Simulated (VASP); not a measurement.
# Ag (P6/mmm) in VASP: single point with PBE

Aim: the single point of Ag with PBE.

Everything below comes from runs of VASP 6.6.1. Logs are shortened: lines on timing, memory, paths and dates and some standing lists are left out, and cuts for length are marked.

## (1) The cell of the first run

The structure is hexagonal, space group P6/mmm (No. 191). The conventional cell has a = 5.993 Å, b = 5.993 Å, c = 3.916 Å, α = 90.00°, β = 90.00°, γ = 120.00°. Ag (site symmetry 6/mmm) has 2 Ag at 3.92 Å within 5.1 Å.

This isn't the form of Ag at room conditions, which is fcc.

## (2) Single point, PBE

File INCAR:

```
ALGO = Normal
EDIFF = 1E-6
ENCUT = 500
GGA = PE
GGA_COMPAT = F
ISIF = 2
ISMEAR = 1
LASPH = T
LCHARG = F
LREAL = F
LWAVE = F
NBANDS = 12
NELM = 120
PREC = Accurate
SIGMA = 0.1
```

File KPOINTS:

```
k-points
0
Gamma
  5 5 6
```

File POSCAR:

```
Ag
1.0
    5.9929555100      0.0000000000      0.0000000000
   -2.9964777500      5.1900517100      0.0000000000
    0.0000000000      0.0000000000      3.9159000000
Ag
1
Direct
    0.0000000000      0.0000000000      0.0000000000
```

Potentials or basis: VASP PAW PBE potentials, release 64 (Ag).

On the command line:

```
$ cat potpaw_PBE.64/Ag/POTCAR > POTCAR
$ mpirun -np 1 vasp_std > vasp.out
```

OUTCAR:

```text
EDIFF = 1E-6
   ENCUT = 500
   GGA = PE
   ISIF = 2
   ISMEAR = 1
   LASPH = T
   LREAL = F
   NELM = 120
   PREC = Accurate

 ion  position               nearest neighbor table
   1  0.000  0.000  0.000-

  LATTYP: Found a hexagonal cell.
 ALAT       =     5.9929555100
 C/A-ratio  =     0.6534171651

  Lattice vectors:

 A1 = (   5.9929555100,   0.0000000000,   0.0000000000)
 A2 = (  -2.9964777500,   5.1900517100,   0.0000000000)
 A3 = (   0.0000000000,   0.0000000000,   3.9159000000)

Analysis of symmetry for initial positions (statically):
=====================================================================
 Subroutine PRICEL returns:
 Original cell was already a primitive cell.

 Routine SETGRP: Setting up the symmetry group for a
 hexagonal supercell.

 Subroutine GETGRP returns: Found 24 space group operations
 (whereof 24 operations were pure point group operations)
 out of a pool of 24 trial point group operations.

The static configuration has the point symmetry D_6h.

Analysis of symmetry for dynamics (positions and initial velocities):
=====================================================================
 Subroutine PRICEL returns:
 Original cell was already a primitive cell.

 Routine SETGRP: Setting up the symmetry group for a
 hexagonal supercell.

 Subroutine GETGRP returns: Found 24 space group operations
 (whereof 24 operations were pure point group operations)
 out of a pool of 24 trial point group operations.

The dynamic configuration has the point symmetry D_6h.

 Subroutine INISYM returns: Found 24 space group operations
 (whereof 24 operations are pure point group operations),
 and found     1 'primitive' translations

----------------------------------------------------------------------------------------

                                     Primitive cell

  volume of cell :     121.7992

  direct lattice vectors                    reciprocal lattice vectors
     5.992955510  0.000000000  0.000000000     0.166862577  0.096338154  0.000000000
    -2.996477750  5.190051710  0.000000000     0.000000000  0.192676308  0.000000000
     0.000000000  0.000000000  3.915900000     0.000000000  0.000000000  0.255369136

  length of vectors
     5.992955510  5.992955503  3.915900000     0.192676307  0.192676308  0.255369136

  position of ions in fractional coordinates (direct lattice)
     0.000000000  0.000000000  0.000000000

  ion indices of the primitive-cell ions
   primitive index   ion index
                 1           1

----------------------------------------------------------------------------------------

 KPOINTS: k-points

Automatic generation of k-mesh.
 Grid dimensions read from file:
 generate k-points for:    5    5    6

 Generating k-lattice:

  Cartesian coordinates                     Fractional coordinates (reciprocal lattice)
     0.033372515  0.019267631  0.000000000     0.200000000  0.000000000  0.000000000
     0.000000000  0.038535262  0.000000000     0.000000000  0.200000000  0.000000000
     0.000000000  0.000000000  0.042561523     0.000000000  0.000000000  0.166666667

  Length of vectors
     0.038535261  0.038535262  0.042561523

  Shift w.r.t. Gamma in fractional coordinates (k-lattice)
     0.000000000  0.000000000  0.000000000

 Subroutine IBZKPT returns following result:
 ===========================================

 Found     20 irreducible k-points:

 Following reciprocal coordinates:
            Coordinates               Weight
  0.000000  0.000000  0.000000      1.000000
  0.200000  0.000000  0.000000      6.000000
  0.400000  0.000000  0.000000      6.000000
  0.200000  0.200000  0.000000      6.000000
  0.400000  0.200000  0.000000      6.000000
  0.000000  0.000000  0.166667      2.000000
[... 12 lines left out ...]
  0.200000  0.200000  0.500000      6.000000
  0.400000  0.200000  0.500000      6.000000
   k-points           NKPTS =     20   k-points in BZ     NKDIM =     20   number of bands    NBANDS=     12
   number of dos      NEDOS =    301   number of ions     NIONS =      1
   total plane-waves  NPLWV =  69120
   dimension x,y,z NGX =    48 NGY =   48 NGZ =   30
   dimension x,y,z NGXF=    96 NGYF=   96 NGZF=   60
   ions per type =               1
   NGX,Y,Z   is equivalent  to a cutoff of  13.32, 13.32, 12.74 a.u.
   NGXF,Y,Z  is equivalent  to a cutoff of  26.63, 26.63, 25.47 a.u.
 SYSTEM =  unknown system
   PREC   = accura    normal or accurate (medium, high low for compatibility)
   ISTART =      0    job   : 0-new  1-cont  2-samecut
   ICHARG =      2    charge: 1-file 2-atom 10-const
   ISPIN  =      1    spin polarized calculation?
   LNONCOLLINEAR =      F non collinear calculations
   LSORBIT =      F    spin-orbit coupling
   LASPH  =      T    aspherical Exc in radial PAW
   ENCUT  =  500.0 eV  36.75 Ry    6.06 a.u.  10.93 10.93  7.14*2*pi/ulx,y,z
   NELM   =    120;   NELMIN=  2; NELMDL= -5     # of ELM steps
   EDIFF  = 0.1E-05   stopping-criterion for ELM
   LREAL  =      F    real-space projection
   EDIFFG = 0.1E-04   stopping-criterion for IOM
   NSW    =      0    number of steps for IOM
   IBRION =     -1    ionic relax: 0-MD 1-quasi-New 2-CG
   NFREE  =      0    steps in history (QN), initial steepest desc. (CG)
   ISIF   =      2    stress and relaxation
   ISYM   =      2    0-nonsym 1-usesym 2-fastsym
   POTIM  = 0.5000    time-step for ionic-motion
   TEBEG  =    0.0;   TEEND  =   0.0 temperature during run
   PSTRESS=    0.0 pullay stress
   NELECT =      11.0000    total number of electrons
   NUPDOWN=      -1.0000    fix difference up-down
   EMIN   =  10.00;   EMAX   =-10.00  energy-range for DOS
   EFERMI =   0.00;   METHOD = LEGACY
   ISMEAR =     1;   SIGMA  =   0.10  broadening in eV -4-tet -1-fermi 0-gaus
   EFERMI_NEDOS =   21; number of points for ismear=-14 and -15
   IALGO  =     38    algorithm
   IMIX   =      4    mixing-type and parameters
     AMIX     =   0.40;   BMIX     =  1.00
     AMIX_MAG =   1.60;   BMIX_MAG =  1.00
  volume/ion in A,a.u.               =     121.80       821.94
  Fermi-wavevector in a.u.,A,eV,Ry     =   0.734499  1.388001  7.340182  0.539488
  Thomas-Fermi vector in A             =   1.827466
   LORBIT       =      0    0 simple, 1 ext, 2 COOP (PROOUT), +10 PAW based schemes
   GGA     = PE    functional components
   LHFCALC =     F    Hartree Fock is set to
   AEXX    =    0.0000 exact exchange contribution
   IVDW    =     0    specifies the selected vdW correction
   LEPSILON=     F    determine dielectric tensor
   LRPA    =     F    only Hartree local field effects (RPA)
 non-spin polarized calculation
 Methfessel and Paxton  Order N= 1 SIGMA  =   0.10
  energy-cutoff  :      500.00
  volume of cell :      121.80
 maximum number of plane-waves:      3116
 NGX is ok and might be reduce to    48
   NGX = 21   NGY = 21   NGZ = 15

 number of electron      11.0000000 magnetization

 Free energy of the ion-electron system (eV)
  ---------------------------------------------------
  ext. energy  EPLUGINS =         0.00000000
  ---------------------------------------------------
  free energy    TOTEN  =        -0.62170036 eV

  energy without entropy =       -0.62283236  energy(sigma->0) =       -0.62207769

 E-fermi :  -2.8889     XC(G=0):  -3.9961

 val. band max:       -2.9604589233   @ k =   0.4000   0.2000   0.1667
 cond. band min:      -2.6000979912   @ k =   0.0000   0.0000   0.3333
 fundamental gap:      0.3603609321
 Fermi energy:        -2.8888720371

 k-point     1 :       0.0000    0.0000    0.0000
  band No.  band energies     occupation
      1      -5.8747      2.00000
      2      -5.6903      2.00000
      3      -5.6903      2.00000
      4      -5.6055      2.00000
      5      -5.6055      2.00000
      6      -3.6369      2.00000
      7       1.8882      0.00000
      8       1.8882      0.00000
      9       2.9110      0.00000
     10       4.8437      0.00000
     11       4.8437      0.00000
     12       5.3136      0.00000

 k-point     2 :       0.2000    0.0000    0.0000
  band No.  band energies     occupation
      1      -5.8741      2.00000
      2      -5.6910      2.00000
      3      -5.6860      2.00000
      4      -5.6062      2.00000
      5      -5.6057      2.00000
      6      -3.5193      2.00000
      7       0.8442      0.00000
      8       1.6658      0.00000
      9       3.5310      0.00000
     10       4.5716      0.00000
     11       5.4931      0.00000
     12       6.2558      0.00000

 k-point     3 :       0.4000    0.0000    0.0000
  band No.  band energies     occupation
      1      -5.8732      2.00000
      2      -5.6921      2.00000
      3      -5.6789      2.00000
      4      -5.6073      2.00000
      5      -5.6060      2.00000
      6      -3.2868      2.00000
      7      -0.0895      0.00000
      8       1.3891      0.00000
      9       3.1204      0.00000
     10       6.3028      0.00000
     11       6.4570      0.00000
     12       7.0352      0.00000
[... 226 lines left out ...]
 k-point    19 :       0.2000    0.2000    0.5000
  band No.  band energies     occupation
      1      -5.7561      2.00000
      2      -5.7523      2.00000
      3      -5.6682      2.00000
      4      -5.6626      2.00000
      5      -5.5409      2.00000
      6      -1.4398     -0.00000
      7       0.1602      0.00000
      8       2.1024      0.00000
      9       2.8415      0.00000
     10       3.7762      0.00000
     11       4.7171      0.00000
     12       6.3829      0.00000

 k-point    20 :       0.4000    0.2000    0.5000
  band No.  band energies     occupation
      1      -5.7576      2.00000
      2      -5.7538      2.00000
      3      -5.6671      2.00000
      4      -5.6613      2.00000
      5      -5.5378      2.00000
      6      -1.3214     -0.00000
      7       0.3075      0.00000
      8       1.8223      0.00000
      9       2.5058      0.00000
     10       3.4789      0.00000
     11       4.2614      0.00000
     12       6.3221      0.00000

------------------------ aborting loop because EDIFF is reached ----------------------------------------

  FORCE on cell =-STRESS in cart. coord.  units (eV):
  Direction    XX          YY          ZZ          XY          YZ          ZX
  --------------------------------------------------------------------------------------
  -------------------------------------------------------------------------------------
  Total       -0.0292806     -0.0292806     -2.0977213     -0.0000000      0.0000000     -0.0000000
  in kB       -0.3851646     -0.3851646    -27.5939609     -0.0000000      0.0000000     -0.0000000
  external PRESSURE =      -9.4547634 kB  Pullay stress =       0.0000000 kB

 VOLUME and BASIS-vectors are now :
 -----------------------------------------------------------------------------
  energy-cutoff  :      500.00
  volume of cell :      121.80
      direct lattice vectors                 reciprocal lattice vectors
     5.992955510  0.000000000  0.000000000     0.166862577  0.096338154  0.000000000
    -2.996477750  5.190051710  0.000000000     0.000000000  0.192676308  0.000000000
     0.000000000  0.000000000  3.915900000     0.000000000  0.000000000  0.255369136

 POSITION                                       TOTAL-FORCE (eV/Angst)
 -----------------------------------------------------------------------------------
      0.00000      0.00000      0.00000         0.000000      0.000000      0.000000
 -----------------------------------------------------------------------------------
    total drift:                                0.000000      0.000000     -0.000000

  FREE ENERGIE OF THE ION-ELECTRON SYSTEM (eV)
  ---------------------------------------------------
  free  energy   TOTEN  =        -0.6217003584 eV

  energy  without entropy=       -0.6228323566  energy(sigma->0) =       -0.62207769
```

Wall time 15 s (1 thread of Intel Xeon Platinum 8375C at 2.90GHz (Ice Lake), shared host); peak memory 0.24 GiB.

Results:

| Quantity | Value |
| --- | --- |
| Free energy | -0.6217 eV |
| Pressure | -0.9 GPa |
| Band gap on the k mesh | zero (an odd number of electrons rules out a gap without spin polarisation) |

Stress tensor (GPa, compression positive):
```
-0.04  0.00  0.00
 0.00 -0.04  0.00
 0.00  0.00 -2.76
```

The gap in the log of VASP goes by the Fermi energy; the results here count the filled bands.